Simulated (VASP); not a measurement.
# Ga16N16O (a cell with a defect) in VASP: further runs

Runs on Ga16N16O (a cell with a defect). Level: PBE. Tasks: single point.

Everything below comes from runs of VASP 6.6.1. Logs are shortened: lines on timing, memory, paths and dates and some standing lists are left out, and cuts for length are marked.

## (1) The cell of the first run

The cell holds a defect, 33 atoms: a = 6.437 Å, b = 6.437 Å, c = 10.487 Å, α = 90.00°, β = 90.00°, γ = 120.00°.

## (2) Single point, PBE

The input, INCAR:

```
SYSTEM = Ga16N16O
  PREC = Accurate
  ENCUT = 520
  EDIFF = 1E-6
  ISMEAR = -1
  SIGMA = 0.01
  LREAL = Auto
  LASPH = .True.
  NELM = 120
  ALGO = Normal
  ISIF = 2
  LWAVE = .False.
  LCHARG = .False.
  GGA = PE
  NBANDS = 169
  GGA_COMPAT = .False.
  ISYM = -1
```

The input, KPOINTS:

```
explicit points
1
Reciprocal
  0.25000000   0.25000000   0.25000000 1
```

The input, POSCAR:

```
Ga16N16O
1.0
    6.4372426900      0.0000000000      0.0000000000
   -3.2186213500      5.5748157000      0.0000000000
    0.0000000000      0.0000000000     10.4870679900
Ga N O
16 16 1
Direct
    0.3217409278      0.1609398495      0.2530711160
    0.1465721970      0.3314281762      0.4995189318
    0.3203925319      0.1598940751      0.7365948240
    0.1366962388      0.3596834600      1.0138963541
    0.3213515593      0.6651913174      0.2554348844
    0.1463332146      0.8285070303      0.5016690084
    0.3129759147      0.6582874121      0.7547257258
    0.1433445201      0.8263144914      1.0077679491
    0.8169116291      0.1563434644      0.2555342449
    0.6509331861      0.3304485922      0.5014433019
    0.8210377956      0.1610514227      0.7531623717
    0.6754620310      0.3266746558      1.0082159294
    0.8172849613      0.6616760443      0.2556725104
    0.6471062537      0.8286718788      0.5060389620
    0.8144001118      0.6577453314      0.7536895925
    0.6478286499      0.8230232616      1.0026458310
    0.3161125932      0.1636068435      0.4413280246
    0.1530609876      0.3291495358      0.1954839047
    0.3780218863      0.1135217797      0.9337853068
    0.1468815649      0.3296900021      0.6837108338
    0.3167358068      0.6653253129      0.4414078372
    0.1491728623      0.8270379234      0.1955194724
    0.3167046004      0.6768569946      0.9442909123
    0.1447180807      0.8230282841      0.6889660682
    0.8129477573      0.1591613154      0.4411734533
    0.6568111603      0.3301353980      0.1950220025
    0.8301390472      0.1557882891      0.9428917605
    0.6560685432      0.3292056812      0.6885321051
    0.8136310961      0.6632870392      0.4423559573
    0.6511839133      0.8264917170      0.1917022949
    0.8182536661      0.6558536097      0.9437331778
    0.6475312159      0.8261234537      0.6941389154
    0.3219646405      0.3038414346     -0.0973873728
```

Potentials or basis: VASP PAW PBE potentials, release 64 (Ga_d, N, O).

Launch:

```console
$ cat potpaw_PBE.64/Ga_d/POTCAR potpaw_PBE.64/N/POTCAR potpaw_PBE.64/O/POTCAR > POTCAR
$ mpirun -np 1 vasp_std > vasp.out
```

OUTCAR:

```text
SYSTEM = Ga16N16O
   PREC = Accurate
   ENCUT = 520
   EDIFF = 1E-6
   ISMEAR = -1
   LREAL = Auto
   LASPH = .True.
   NELM = 120
   ISIF = 2
   GGA = PE
   ISYM = -1

 ion  position               nearest neighbor table
   1  0.322  0.161  0.253-  22 1.96  26 1.96  18 1.97  17 1.97
   2  0.147  0.331  0.500-  20 1.93  25 1.96  21 1.96  17 1.98
   3  0.320  0.160  0.737-  28 1.94  24 1.94  33 1.97  20 1.99  19 2.15
   4  0.137  0.360  0.014-  33 1.83  27 1.89  23 1.92  18 1.92  12 2.87
   5  0.321  0.665  0.255-  21 1.95  30 1.96  22 1.97  18 1.98
   6  0.146  0.829  0.502-  29 1.96  21 1.96  24 1.96  17 1.97
   7  0.313  0.658  0.755-  32 1.97  20 1.98  24 1.98  23 1.99
   8  0.143  0.826  0.008-  19 1.87  23 1.92  31 1.93  22 1.97
   9  0.817  0.156  0.256-  25 1.95  30 1.96  26 1.97  18 1.98
  10  0.651  0.330  0.501-  29 1.96  28 1.96  25 1.96  17 1.97
  11  0.821  0.161  0.753-  20 1.96  32 1.97  28 1.98  27 1.99
  12  0.675  0.327  0.008-  19 1.88  27 1.94  31 1.96  26 1.96   4 2.87
  13  0.817  0.662  0.256-  22 1.95  26 1.95  29 1.96  30 1.96
  14  0.647  0.829  0.506-  21 1.96  25 1.96  29 1.97  32 1.97
  15  0.814  0.658  0.754-  28 1.96  24 1.96  32 1.97  31 1.99
  16  0.648  0.823  0.003-  23 1.95  27 1.96  31 1.98  30 1.98
  17  0.316  0.164  0.441-  10 1.97   6 1.97   1 1.97   2 1.98
  18  0.153  0.329  0.195-   4 1.92   1 1.97   5 1.98   9 1.98
[... 12 lines left out ...]
  31  0.818  0.656  0.944-   8 1.93  12 1.96  16 1.98  15 1.99
  32  0.648  0.826  0.694-  11 1.97   7 1.97  15 1.97  14 1.97
  33  0.322  0.304  0.903-  19 1.48   4 1.83   3 1.97

IMPORTANT INFORMATION: All symmetrisations will be switched off!
NOSYMM: (Re-)initialisation of all symmetry stuff for point group C_1.

----------------------------------------------------------------------------------------

                                     Primitive cell

  volume of cell :     376.3436

  direct lattice vectors                    reciprocal lattice vectors
     6.437242690  0.000000000  0.000000000     0.155346015  0.089689064  0.000000000
    -3.218621350  5.574815700  0.000000000     0.000000000  0.179378127  0.000000000
     0.000000000  0.000000000 10.487067990     0.000000000  0.000000000  0.095355537

  length of vectors
     6.437242690  6.437242693 10.487067990     0.179378127  0.179378127  0.095355537

  position of ions in fractional coordinates (direct lattice)
     0.321740928  0.160939849  0.253071116
     0.146572197  0.331428176  0.499518932
     0.320392532  0.159894075  0.736594824
     0.136696239  0.359683460  0.013896354
     0.321351559  0.665191317  0.255434884
     0.146333215  0.828507030  0.501669008
[... 25 lines left out ...]
     0.647531216  0.826123454  0.694138915
     0.321964640  0.303841435  0.902612627

  ion indices of the primitive-cell ions
   primitive index   ion index
                 1           1
                 2           2
                 3           3
                 4           4
                 5           5
                 6           6
[... 25 lines left out ...]
                32          32
                33          33

----------------------------------------------------------------------------------------

 KPOINTS: explicit points

Read explicit list of k-points.

 Found      1 k-points:

 Following reciprocal coordinates:
            Coordinates               Weight
  0.250000  0.250000  0.250000      1.000000
   k-points           NKPTS =      1   k-points in BZ     NKDIM =      1   number of bands    NBANDS=    169
   number of dos      NEDOS =    301   number of ions     NIONS =     33
   total plane-waves  NPLWV = 184320
   dimension x,y,z NGX =    48 NGY =   48 NGZ =   80
   dimension x,y,z NGXF=    96 NGYF=   96 NGZF=  160
   ions per type =              16  16   1
   NGX,Y,Z   is equivalent  to a cutoff of  12.40, 12.40, 12.68 a.u.
   NGXF,Y,Z  is equivalent  to a cutoff of  24.79, 24.79, 25.36 a.u.
 SYSTEM =  Ga16N16O
   PREC   = accura    normal or accurate (medium, high low for compatibility)
[... 17 lines left out ...]
   TEBEG  =    0.0;   TEEND  =   0.0 temperature during run
   PSTRESS=    0.0 pullay stress
   NELECT =     294.0000    total number of electrons
   NUPDOWN=      -1.0000    fix difference up-down
   EMIN   =  10.00;   EMAX   =-10.00  energy-range for DOS
   EFERMI =   0.00;   METHOD = LEGACY
   ISMEAR =    -1;   SIGMA  =   0.01  broadening in eV -4-tet -1-fermi 0-gaus
   EFERMI_NEDOS =   21; number of points for ismear=-14 and -15
   IALGO  =     38    algorithm
   IMIX   =      4    mixing-type and parameters
     AMIX     =   0.40;   BMIX     =  1.00
     AMIX_MAG =   1.60;   BMIX_MAG =  1.00
  volume/ion in A,a.u.               =      11.40        76.96
  Fermi-wavevector in a.u.,A,eV,Ry     =   1.507749  2.849233 30.930229  2.273308
  Thomas-Fermi vector in A             =   2.618294
   LORBIT       =      0    0 simple, 1 ext, 2 COOP (PROOUT), +10 PAW based schemes
   GGA     = PE    functional components
   LHFCALC =     F    Hartree Fock is set to
   AEXX    =    0.0000 exact exchange contribution
   IVDW    =     0    specifies the selected vdW correction
   LEPSILON=     F    determine dielectric tensor
   LRPA    =     F    only Hartree local field effects (RPA)
 non-spin polarized calculation
  energy-cutoff  :      520.00
  volume of cell :      376.34
 maximum number of plane-waves:     10144
 NGX is ok and might be reduce to    48
   NGX = 23   NGY = 23   NGZ = 39

 number of electron     294.0000015 magnetization

 Free energy of the ion-electron system (eV)
  ---------------------------------------------------
  ext. energy  EPLUGINS =         0.00000000
  ---------------------------------------------------
  free energy    TOTEN  =      -200.83659499 eV

  energy without entropy =     -200.83659499  energy(sigma->0) =     -200.83659499

 E-fermi :   5.9087     XC(G=0): -11.6319

 val. band max:        5.6152156260   @ k =   0.2500   0.2500   0.2500
 cond. band min:       8.9917761516   @ k =   0.2500   0.2500   0.2500
 fundamental gap:      3.3765605256
 Fermi energy:         5.9087296302

 k-point     1 :       0.2500    0.2500    0.2500
  band No.  band energies     occupation
      1     -15.3079      2.00000
      2     -10.3282      2.00000
      3     -10.1224      2.00000
      4     -10.0732      2.00000
      5     -10.0181      2.00000
      6      -9.9216      2.00000
[... 151 lines left out ...]
    158      11.0140      0.00000
    159      11.2111      0.00000
 [bands above 159 left out]

------------------------ aborting loop because EDIFF is reached ----------------------------------------

  FORCE on cell =-STRESS in cart. coord.  units (eV):
  Direction    XX          YY          ZZ          XY          YZ          ZX
  --------------------------------------------------------------------------------------
  -------------------------------------------------------------------------------------
  Total       15.5959821      3.9641274     12.3337761     -8.0322836      0.0901720      1.1849276
  in kB       66.3955279     16.8761629     52.5075993    -34.1951989      0.3838821      5.0444974
  external PRESSURE =      45.2597634 kB  Pullay stress =       0.0000000 kB

 VOLUME and BASIS-vectors are now :
 -----------------------------------------------------------------------------
  energy-cutoff  :      520.00
  volume of cell :      376.34
      direct lattice vectors                 reciprocal lattice vectors
     6.437242690  0.000000000  0.000000000     0.155346015  0.089689064  0.000000000
    -3.218621350  5.574815700  0.000000000     0.000000000  0.179378127  0.000000000
     0.000000000  0.000000000 10.487067990     0.000000000  0.000000000  0.095355537

 POSITION                                       TOTAL-FORCE (eV/Angst)
 -----------------------------------------------------------------------------------
      1.55312      0.89721      2.65397         0.001936     -0.002752     -0.003902
     -0.12322      1.84765      5.23849        -0.002033      0.001519      0.005750
      1.54781      0.89138      7.72472        -0.000857      0.007269     -0.026172
     -0.27774      2.00517      0.14573        -0.013860      0.009320     -0.025805
     -0.07238      3.70832      2.67876         0.005110      0.004515      0.000064
     -1.72467      4.61877      5.26104        -0.002187     -0.004355     -0.008194
[... 25 lines left out ...]
      1.50934      4.60549      7.27948         0.006874     -0.005058      0.012740
      1.09461      1.69386      9.46576        -0.122642      0.093465     -0.003586
 -----------------------------------------------------------------------------------
    total drift:                               -0.004859      0.000802      0.003999

  FREE ENERGIE OF THE ION-ELECTRON SYSTEM (eV)
  ---------------------------------------------------
  free  energy   TOTEN  =      -200.8365949889 eV

  energy  without entropy=     -200.8365949889  energy(sigma->0) =     -200.83659499
```

It took 3.3 min on 1 thread of Intel Xeon Platinum 8488C (Sapphire Rapids), shared host; peak memory 0.44 GiB.

Results:

```yaml
Free_energy: -200.8366 eV
Pressure: 4.5 GPa
Largest_force: 0.156 eV/Å
Band_gap_on_the_k_mesh: 3.38 eV
```

Forces on the atoms (eV/Å):
```
Ga   0.002 -0.003 -0.004
Ga  -0.002  0.002  0.006
Ga  -0.001  0.007 -0.026
Ga  -0.014  0.009 -0.026
Ga   0.005  0.005  0.000
Ga  -0.002 -0.004 -0.008
Ga   0.009 -0.005  0.023
Ga   0.013  0.019 -0.011
Ga  -0.001 -0.005  0.000
Ga   0.001  0.004 -0.004
Ga   0.008  0.001  0.020
Ga  -0.015 -0.004 -0.011
Ga   0.001  0.004 -0.003
Ga   0.003 -0.001 -0.008
Ga  -0.006 -0.002  0.023
Ga   0.000 -0.006 -0.013
N    0.000  0.003 -0.004
N    0.007 -0.003  0.000
N    0.098 -0.112  0.048
N    0.005 -0.004  0.005
N    0.000  0.001 -0.001
N   -0.005  0.003  0.002
N    0.007 -0.016 -0.012
N   -0.001  0.002  0.005
N    0.002  0.004 -0.002
N   -0.005  0.005  0.004
N    0.010  0.001 -0.010
N   -0.005  0.005  0.007
N    0.002  0.003  0.000
N    0.002 -0.001  0.006
N   -0.003 -0.001 -0.015
N    0.007 -0.005  0.013
O   -0.123  0.093 -0.004
```

Stress tensor (GPa, compression positive):
```
 6.64 -3.42  0.50
-3.42  1.69  0.04
 0.50  0.04  5.25
```

[end of part 1 of 2]
